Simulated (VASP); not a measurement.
# P2C2O (P6/mmm) in VASP: a series of runs, part 2 of 2

VASP 6.6.1. The steps go on from the part before.

## (3) Single point, PBE+D3(BJ)

This run uses another cell than the first one, of 17.24 Å³/atom.

Input file INCAR:

```
PREC = Accurate
ENCUT = 520
EDIFF = 1E-6
ISMEAR = 0
SIGMA = 0.1
LREAL = F
LASPH = T
NELM = 60
ALGO = Normal
ISIF = 2
LWAVE = F
LCHARG = F
GGA = PE
IVDW = 12
NBANDS = 20
```

Input file KPOINTS:

```
regular mesh
0
Gamma
  6 6 2
```

Input file POSCAR:

```
P2C2O
1.0
    3.5026774100      0.0000000000      0.0000000000
   -1.7513387100      3.0334076200      0.0000000000
    0.0000000000      0.0000000000      8.1105517000
P C O
2 2 1
Direct
    0.0000000000      0.0000000000      0.7024993200
    0.0000000000      0.0000000000      0.2975006800
    0.0000000000      0.0000000000      0.1342047800
    0.0000000000      0.0000000000      0.8657952200
    0.0000000000      0.0000000000      0.5000000000
```

Potentials or basis: VASP PAW PBE potentials, release 64 (P, C, O).

Command:

```
> cat potpaw_PBE.64/P/POTCAR potpaw_PBE.64/C/POTCAR potpaw_PBE.64/O/POTCAR > POTCAR
> mpirun -np 1 vasp_std > vasp.out
```

OUTCAR:

```text
PREC = Accurate
   ENCUT = 520
   EDIFF = 1E-6
   ISMEAR = 0
   LREAL = F
   LASPH = T
   NELM = 60
   ISIF = 2
   GGA = PE
   IVDW = 12
 IVDW          = 12

 ion  position               nearest neighbor table
   1  0.000  0.000  0.702-   4 1.32   5 1.64
   2  0.000  0.000  0.298-   3 1.32   5 1.64
   3  0.000  0.000  0.134-   2 1.32
   4  0.000  0.000  0.866-   1 1.32
   5  0.000  0.000  0.500-   1 1.64   2 1.64

  LATTYP: Found a hexagonal cell.
 ALAT       =     3.5026774100
 C/A-ratio  =     2.3155291654

  Lattice vectors:

 A1 = (   3.5026774100,   0.0000000000,   0.0000000000)
 A2 = (  -1.7513387100,   3.0334076200,   0.0000000000)
 A3 = (   0.0000000000,   0.0000000000,   8.1105517000)

Analysis of symmetry for initial positions (statically):
=====================================================================
 Subroutine PRICEL returns:
 Original cell was already a primitive cell.
[... 162 lines left out ...]
  free energy    TOTEN  =       -20.01293260 eV

  energy without entropy =      -20.00272100  energy(sigma->0) =      -20.00782680

 E-fermi :   1.8959     XC(G=0):  -8.5535

 val. band max:        1.8772698769   @ k =   0.3333   0.1667   0.0000
 cond. band min:       2.1413554753   @ k =   0.1667   0.1667   0.0000
 fundamental gap:      0.2640855984
 Fermi energy:         1.8958681235

 k-point     1 :       0.0000    0.0000    0.0000
  band No.  band energies     occupation
      1     -20.1475      2.00000
      2     -12.8480      2.00000
      3     -12.0041      2.00000
      4      -9.0625      2.00000
      5      -3.8313      2.00000
      6      -3.4398      2.00000
[... 311 lines left out ...]
     19      11.8689      0.00000
     20      11.8689      0.00000

------------------------ aborting loop because EDIFF is reached ----------------------------------------

 Edisp (eV)   -0.97676

 E8    (eV) :    -0.3276

  FORCE on cell =-STRESS in cart. coord.  units (eV):
  Direction    XX          YY          ZZ          XY          YZ          ZX
  --------------------------------------------------------------------------------------
  -------------------------------------------------------------------------------------
  Total       1.09886     1.09886    59.45079    -0.00000    -0.00000     0.00000
  in kB      20.43014    20.43014  1105.31717    -0.00000    -0.00000     0.00000
  external pressure =      382.06 kB  Pullay stress =        0.00 kB

 VOLUME and BASIS-vectors are now :
 -----------------------------------------------------------------------------
  energy-cutoff  :      520.00
  volume of cell :       86.18
      direct lattice vectors                 reciprocal lattice vectors
     3.502677410  0.000000000  0.000000000     0.285495889  0.164831129  0.000000000
    -1.751338710  3.033407620  0.000000000     0.000000000  0.329662256  0.000000000
     0.000000000  0.000000000  8.110551700     0.000000000  0.000000000  0.123296175

 POSITION                                       TOTAL-FORCE (eV/Angst)
 -----------------------------------------------------------------------------------
      0.00000      0.00000      5.69766        -0.000000      0.000000    -19.587216
      0.00000      0.00000      2.41289        -0.000000     -0.000000     19.587216
      0.00000      0.00000      1.08847        -0.000000     -0.000000    -26.118959
      0.00000      0.00000      7.02208         0.000000      0.000000     26.118959
      0.00000      0.00000      4.05528         0.000000      0.000000      0.000000
 -----------------------------------------------------------------------------------
    total drift:                               -0.000000      0.000000      0.000000

  FREE ENERGIE OF THE ION-ELECTRON SYSTEM (eV)
  ---------------------------------------------------
  free  energy   TOTEN  =       -20.9896914613 eV

  energy  without entropy=      -20.9794798570  energy(sigma->0) =      -20.98458566
```

OSZICAR:

```text
N       E                     dE             d eps       ncg     rms          rms(c)
DAV:   1     0.115249784687E+03    0.11525E+03   -0.11256E+04   560   0.104E+03
DAV:   2    -0.192415659446E+02   -0.13449E+03   -0.13034E+03   780   0.216E+02
DAV:   3    -0.280802807308E+02   -0.88387E+01   -0.87623E+01   688   0.563E+01
DAV:   4    -0.281999939632E+02   -0.11971E+00   -0.11960E+00   696   0.761E+00
DAV:   5    -0.282011298275E+02   -0.11359E-02   -0.11358E-02   684   0.731E-01    0.224E+01
DAV:   6    -0.212927967795E+02    0.69083E+01   -0.33045E+01   616   0.265E+01    0.117E+01
DAV:   7    -0.201805370802E+02    0.11123E+01   -0.53041E+00   624   0.119E+01    0.603E+00
DAV:   8    -0.200173305632E+02    0.16321E+00   -0.92756E-01   628   0.562E+00    0.197E+00
DAV:   9    -0.200171833928E+02    0.14717E-03   -0.11596E-01   672   0.189E+00    0.861E-01
DAV:  10    -0.200133061655E+02    0.38772E-02   -0.24828E-02   632   0.105E+00    0.170E-01
DAV:  11    -0.200128536347E+02    0.45253E-03   -0.35251E-03   656   0.461E-01    0.178E-01
DAV:  12    -0.200128754881E+02   -0.21853E-04   -0.56532E-04   632   0.135E-01    0.106E-01
DAV:  13    -0.200129376551E+02   -0.62167E-04   -0.24445E-04   700   0.109E-01    0.567E-02
DAV:  14    -0.200129372784E+02    0.37673E-06   -0.22144E-05   644   0.375E-02    0.243E-02
DAV:  15    -0.200129344829E+02    0.27955E-05   -0.30517E-05   632   0.347E-02    0.765E-03
DAV:  16    -0.200129329257E+02    0.15572E-05   -0.34140E-06   640   0.122E-02    0.371E-03
DAV:  17    -0.200129326049E+02    0.32076E-06   -0.34088E-07   368   0.395E-03
   1 F= -.20989691E+02 E0= -.20984586E+02  d E =-.102116E-01
```

stdout:

```text
POSCAR found type information on POSCAR P C O
 POSCAR found :  3 types and       5 ions
 scaLAPACK will be used
 LDA part: xc-table for (Slater+PW92), standard interpolation
 POSCAR, INCAR and KPOINTS ok, starting setup
 FFT: planning ... GRIDC
 FFT: planning ... GRID_SOFT
 FFT: planning ... GRID
 WAVECAR not read
 entering main loop
```

Wall time 17 s (1 thread of AMD EPYC 9R45 (Zen 5), shared host); peak memory 0.18 GiB.

What came out:

```
Free energy                : -20.9897 eV
Pressure                   : 38.2 GPa
Largest force              : 26.119 eV/Å
Band gap on the k mesh     : zero (bands 12 and 13 overlap by 0.81 eV)
Dispersion energy per atom : -0.195 eV
```

Forces in eV/Å, atoms in the order of the input:
```
P     0.000   0.000 -19.587
P     0.000   0.000  19.587
C     0.000   0.000 -26.119
C     0.000   0.000  26.119
O     0.000   0.000   0.000
```

Caveat: the k points lie up to 0.39 Å⁻¹ apart, too coarse for converged energies and pressures of a metal; forces of over 1 eV/Å act on the atoms, so gaps and moduli don't describe the material at rest.

## (4) Single point, PBE+D3(BJ)

This run uses another cell than the first one, of 11.07 Å³/atom.

Input file INCAR:

```
ALGO = Normal ; EDIFF = 1E-6
ENCUT = 520 ; GGA = PE
ISIF = 2 ; ISMEAR = 0
IVDW = 12 ; LASPH = T
LCHARG = F ; LREAL = F
LWAVE = F ; NBANDS = 20
NELM = 60 ; PREC = Accurate
SIGMA = 0.1
```

Input file KPOINTS:

```
k-points
0
Gamma
  18 18 6
```

Input file POSCAR:

```
P2C2O
1.0
    2.8041234496      0.0000000000      0.0000000000
   -1.4020617248      2.4284421427      0.0000000000
    0.0000000000      0.0000000000      8.1313446966
P C O
2 2 1
Direct
    0.0000000000      0.0000000000      0.7109261545
    0.0000000000      0.0000000000      0.2890738455
    0.0000000000      0.0000000000      0.0763788262
    0.0000000000      0.0000000000      0.9236211738
    0.0000000000      0.0000000000      0.5000000000
```

Potentials or basis: VASP PAW PBE potentials, release 64 (P, C, O).

Command:

```
> cat potpaw_PBE.64/P/POTCAR potpaw_PBE.64/C/POTCAR potpaw_PBE.64/O/POTCAR > POTCAR
> mpirun -np 1 vasp_std > vasp.out
```

OUTCAR:

```text
EDIFF = 1E-6
   ENCUT = 520
   GGA = PE
   ISIF = 2
   ISMEAR = 0
   IVDW = 12
   LASPH = T
   LREAL = F
   NELM = 60
   PREC = Accurate
 IVDW          = 12

 ion  position               nearest neighbor table
   1  0.000  0.000  0.711-   5 1.72   4 1.73
   2  0.000  0.000  0.289-   5 1.72   3 1.73
   3  0.000  0.000  0.076-   4 1.24   2 1.73
   4  0.000  0.000  0.924-   3 1.24   1 1.73
   5  0.000  0.000  0.500-   1 1.72   2 1.72

  LATTYP: Found a hexagonal cell.
 ALAT       =     2.8041234496
 C/A-ratio  =     2.8997812838

  Lattice vectors:

 A1 = (   2.8041234496,   0.0000000000,   0.0000000000)
 A2 = (  -1.4020617248,   2.4284421427,   0.0000000000)
 A3 = (   0.0000000000,   0.0000000000,   8.1313446966)

Analysis of symmetry for initial positions (statically):
=====================================================================
 Subroutine PRICEL returns:
 Original cell was already a primitive cell.

 Routine SETGRP: Setting up the symmetry group for a
 hexagonal supercell.

 Subroutine GETGRP returns: Found 24 space group operations
 (whereof 24 operations were pure point group operations)
 out of a pool of 24 trial point group operations.

The static configuration has the point symmetry D_6h.

Analysis of symmetry for dynamics (positions and initial velocities):
=====================================================================
 Subroutine PRICEL returns:
 Original cell was already a primitive cell.

 Routine SETGRP: Setting up the symmetry group for a
 hexagonal supercell.

 Subroutine GETGRP returns: Found 24 space group operations
 (whereof 24 operations were pure point group operations)
 out of a pool of 24 trial point group operations.

[... 122 lines left out ...]
   EFERMI_NEDOS =   21; number of points for ismear=-14 and -15
   IALGO  =     38    algorithm
   IMIX   =      4    mixing-type and parameters
     AMIX     =   0.40;   BMIX     =  1.00
     AMIX_MAG =   1.60;   BMIX_MAG =  1.00
  volume/ion in A,a.u.               =      11.07        74.73
  Fermi-wavevector in a.u.,A,eV,Ry     =   1.238938  2.341253 20.884491  1.534967
  Thomas-Fermi vector in A             =   2.373442
   LORBIT       =      0    0 simple, 1 ext, 2 COOP (PROOUT), +10 PAW based schemes
   GGA     = PE    functional components
   LHFCALC =     F    Hartree Fock is set to
   AEXX    =    0.0000 exact exchange contribution
   IVDW    =    12    specifies the selected vdW correction
   LEPSILON=     F    determine dielectric tensor
   LRPA    =     F    only Hartree local field effects (RPA)
 non-spin polarized calculation
 Gauss-broadening in eV      SIGMA  =   0.10
  energy-cutoff  :      520.00
  volume of cell :       55.37
 maximum number of plane-waves:      1516
 NGX is ok and might be reduce to    24

 number of electron      24.0000001 magnetization

 Free energy of the ion-electron system (eV)
  ---------------------------------------------------
  ext. energy  EPLUGINS =         0.00000000
  ---------------------------------------------------
  free energy    TOTEN  =       -30.38496653 eV

  energy without entropy =      -30.37972359  energy(sigma->0) =      -30.38234506

 E-fermi :   6.3213     XC(G=0): -11.0661

 val. band max:        6.3141899126   @ k =   0.1667   0.1667   0.3333
 cond. band min:       6.3271322745   @ k =   0.2222   0.2222   0.1667
 fundamental gap:      0.0129423618
 Fermi energy:         6.3213357843

 k-point     1 :       0.0000    0.0000    0.0000
  band No.  band energies     occupation
      1     -14.6447      2.00000
      2      -9.6858      2.00000
      3      -8.8171      2.00000
      4      -5.3990      2.00000
      5      -3.9867      2.00000
      6       2.1218      2.00000
[... 541 lines left out ...]
     19      16.0221      0.00000
     20      16.6181      0.00000

 [... further k-points ...]

------------------------ aborting loop because EDIFF is reached ----------------------------------------

 Edisp (eV)   -1.37582

 E8    (eV) :    -0.4658

  FORCE on cell =-STRESS in cart. coord.  units (eV):
  Direction    XX          YY          ZZ          XY          YZ          ZX
  --------------------------------------------------------------------------------------
  -------------------------------------------------------------------------------------
  Total      -0.05688    -0.05688    -0.16703     0.00000     0.00000    -0.00000
  in kB      -1.64594    -1.64594    -4.83312     0.00000     0.00000    -0.00000
  external pressure =       -2.71 kB  Pullay stress =        0.00 kB

 VOLUME and BASIS-vectors are now :
 -----------------------------------------------------------------------------
  energy-cutoff  :      520.00
  volume of cell :       55.37
      direct lattice vectors                 reciprocal lattice vectors
     2.804123450  0.000000000  0.000000000     0.356617680  0.205893314  0.000000000
    -1.402061725  2.428442143  0.000000000     0.000000000  0.411786627  0.000000000
     0.000000000  0.000000000  8.131344697     0.000000000  0.000000000  0.122980889

 POSITION                                       TOTAL-FORCE (eV/Angst)
 -----------------------------------------------------------------------------------
      0.00000      0.00000      5.78079         0.000000      0.000000      0.045088
      0.00000      0.00000      2.35056        -0.000000     -0.000000     -0.045088
      0.00000      0.00000      0.62106        -0.000000     -0.000000      0.113353
      0.00000      0.00000      7.51028        -0.000000      0.000000     -0.113353
      0.00000      0.00000      4.06567        -0.000000     -0.000000      0.000000
 -----------------------------------------------------------------------------------
    total drift:                                0.000000      0.000000      0.000000

  FREE ENERGIE OF THE ION-ELECTRON SYSTEM (eV)
  ---------------------------------------------------
  free  energy   TOTEN  =       -31.7607835478 eV

  energy  without entropy=      -31.7555406139  energy(sigma->0) =      -31.75816208
```

OSZICAR:

```text
N       E                     dE             d eps       ncg     rms          rms(c)
DAV:   1     0.693762351519E+02    0.69376E+02   -0.11701E+04  5920   0.109E+03
DAV:   2    -0.301866677120E+02   -0.99563E+02   -0.95903E+02  7928   0.202E+02
DAV:   3    -0.346482499121E+02   -0.44616E+01   -0.44127E+01  7404   0.404E+01
DAV:   4    -0.346877460129E+02   -0.39496E-01   -0.39459E-01  7404   0.439E+00
DAV:   5    -0.346882006496E+02   -0.45464E-03   -0.45458E-03  7316   0.446E-01    0.156E+01
DAV:   6    -0.304552252601E+02    0.42330E+01   -0.16982E+01  6684   0.242E+01    0.787E+00
DAV:   7    -0.304209829456E+02    0.34242E-01   -0.22367E+00  6992   0.902E+00    0.373E+00
DAV:   8    -0.303878264615E+02    0.33156E-01   -0.16457E-01  7968   0.233E+00    0.127E+00
DAV:   9    -0.303845802379E+02    0.32462E-02   -0.25644E-02  7964   0.117E+00    0.229E-01
DAV:  10    -0.303850610987E+02   -0.48086E-03   -0.43934E-03  6936   0.419E-01    0.116E-01
DAV:  11    -0.303850141729E+02    0.46926E-04   -0.14582E-03  6840   0.227E-01    0.462E-02
DAV:  12    -0.303849608091E+02    0.53364E-04   -0.18645E-04  6980   0.882E-02    0.184E-02
DAV:  13    -0.303849664627E+02   -0.56535E-05   -0.24571E-05  7008   0.311E-02    0.780E-03
DAV:  14    -0.303849665273E+02   -0.64626E-07   -0.10866E-06  4628   0.754E-03
   1 F= -.31760784E+02 E0= -.31758162E+02  d E =-.524293E-02
```

stdout:

```text
POSCAR found type information on POSCAR P C O
 POSCAR found :  3 types and       5 ions
 scaLAPACK will be used
 LDA part: xc-table for (Slater+PW92), standard interpolation
 POSCAR, INCAR and KPOINTS ok, starting setup
 FFT: planning ... GRIDC
 FFT: planning ... GRID_SOFT
 FFT: planning ... GRID
 WAVECAR not read
 entering main loop
```

It took 87 s on 1 thread of AMD EPYC 9R45 (Zen 5), shared host; peak memory 0.26 GiB.

What came out:

```yaml
Free_energy: -31.7608 eV
Pressure: -0.3 GPa
Largest_force: 0.113 eV/Å
Band_gap_on_the_k_mesh: zero (bands 12 and 13 overlap by 6.13 eV)
Dispersion_energy_per_atom: -0.275 eV
```

Forces on the atoms (eV/Å):
```
P    0.000  0.000  0.045
P    0.000  0.000 -0.045
C    0.000  0.000  0.113
C    0.000  0.000 -0.113
O    0.000  0.000  0.000
```

Stress tensor (GPa, compression positive):
```
-0.16  0.00  0.00
 0.00 -0.16  0.00
 0.00  0.00 -0.48
```

## (5) Relaxation of cell and atoms, PBE+D3(BJ)

Input file INCAR:

```
  PREC = Accurate
  ENCUT = 600
  EDIFF = 1E-6
  ISMEAR = 0
  SIGMA = 0.1
  LREAL = False
  LASPH = True
  NELM = 100
  ALGO = Normal
  ISIF = 3
  LWAVE = False
  LCHARG = False
  GGA = PE
  IVDW = 12
  IBRION = 2
  NSW = 100
  EDIFFG = -0.01
```

Input file KPOINTS:

```
Automatic mesh
0
Gamma
  18 18 6
```

Input file POSCAR:

```
P2C2O
1.0
    2.8196944321      0.0000000000      0.0000000000
   -1.4098472161      2.4419270091      0.0000000000
    0.0000000000      0.0000000000      8.1529917502
P C O
2 2 1
Direct
    0.0000000000      0.0000000000      0.7117627605
    0.0000000000      0.0000000000      0.2882372395
    0.0000000000      0.0000000000      0.0761330082
    0.0000000000      0.0000000000      0.9238669918
    0.0000000000      0.0000000000      0.5000000000
```

Command:

```
> cat potpaw_PBE.64/P/POTCAR potpaw_PBE.64/C/POTCAR potpaw_PBE.64/O/POTCAR > POTCAR
> mpirun -np 1 vasp_std > vasp.out
```

It took 7.8 min on 1 thread of AMD EPYC 9R45 (Zen 5), shared host; peak memory 0.29 GiB.

The run converged. Its results:

- Free energy: -31.7684 eV
- Relaxed volume: 11.03 Å³/atom
- Relaxed cell: a = 2.800 Å, b = 2.800 Å, c = 8.123 Å, α = 90.00°, β = 90.00°, γ = 120.00°
- Space group after relaxing (to 0.1 Å): P6/mmm (No. 191)
- Energy gained by relaxing: 1.2 meV/atom
- Ionic steps: 11
- Pressure after relaxing: 0.0 GPa
- Band gap on the k mesh: zero (bands 12 and 13 overlap by 6.16 eV)
- Dispersion energy per atom: -0.276 eV

The path:
| step | energy change (eV) | largest force (eV/Å) | pressure (GPa) | volume (Å³) |
| --- | --- | --- | --- | --- |
| 1 | 0.0000 | 0.2247 | -1.56 | 56.14 |
| 2 | 0.0045 | 0.9778 | 0.51 | 55.25 |
| 3 | -0.0032 | 0.2476 | -0.79 | 55.79 |
| 4 | 0.0050 | 1.0125 | 2.11 | 54.93 |
| 5 | -0.0044 | 0.0673 | -0.05 | 55.56 |
| 6 | -0.0054 | 0.1282 | -0.32 | 55.17 |
| 7 | -0.0057 | 0.0751 | -0.24 | 55.29 |
| 8 | -0.0059 | 0.0304 | 0.01 | 55.14 |
| 9 | -0.0060 | 0.0301 | 0.02 | 55.14 |
| 10 | -0.0058 | 0.1419 | -0.09 | 55.13 |
| 11 | -0.0060 | 0.0010 | 0.00 | 55.14 |

Final structure:
```
CELL_PARAMETERS angstrom
2.79962 0.00000 0.00000
-1.39981 2.42454 0.00000
0.00000 0.00000 8.12307
ATOMIC_POSITIONS crystal
P 0.00000 0.00000 0.71097
P 0.00000 0.00000 0.28903
C 0.00000 0.00000 0.07649
C 0.00000 0.00000 0.92351
O 0.00000 0.00000 0.50000
```

Levels at points of the mesh, in eV from the Fermi level:
```
           k point  band 10  band 11  band 12  band 13  band 14  band 15
(0.00, 0.00, 0.00)    -0.19    -0.19     3.90     3.90     6.74     6.74
(0.50, 0.00, 0.00)    -1.48    -1.47    -1.44     0.47     1.47     1.78
(0.00, 0.00, 0.50)    -0.23    -0.23     4.30     4.30     5.81     5.81
(0.50, 0.00, 0.50)    -3.31    -2.23    -1.59     1.15     2.14     3.05
```

## (6) Summary

```tsv
task	cell	k mesh	cutoff (eV)	gap on the mesh (eV)	pressure (GPa)	largest force (eV/Å)
single point	a = 2.820, b = 2.820, c = 8.153 Å, angles 90.0, 90.0, 120.0°, 5 atoms, atomic positions A	6 × 6 × 2	520	none	-0.6	0.12
single point	a = 3.503, b = 3.503, c = 8.111 Å, angles 90.0, 90.0, 120.0°, 5 atoms, atomic positions B	6 × 6 × 2	520	none	38.2	26.12
single point	a = 2.804, b = 2.804, c = 8.131 Å, angles 90.0, 90.0, 120.0°, 5 atoms, atomic positions C	18 × 18 × 6	520	none	-0.3	0.11
relaxation of cell and atoms	relaxed from a = 2.820, b = 2.820, c = 8.153 Å, angles 90.0, 90.0, 120.0°, 5 atoms, atomic positions A	18 × 18 × 6	600	none	0.0	-
```

Alike in all rows: level PBE+D3(BJ); potentials or basis VASP PAW PBE potentials, release 64 (P, C, O); no spin polarisation; smearing gaussian 0.1 eV.

Caveats: some runs use coarse meshes; forces of over 1 eV/Å act on the atoms, so gaps and moduli don't describe the material at rest (at least some runs).

Absolute energies hang on the potentials; compare differences alone.

The gap in the log of VASP goes by the Fermi energy; the results here count the filled bands.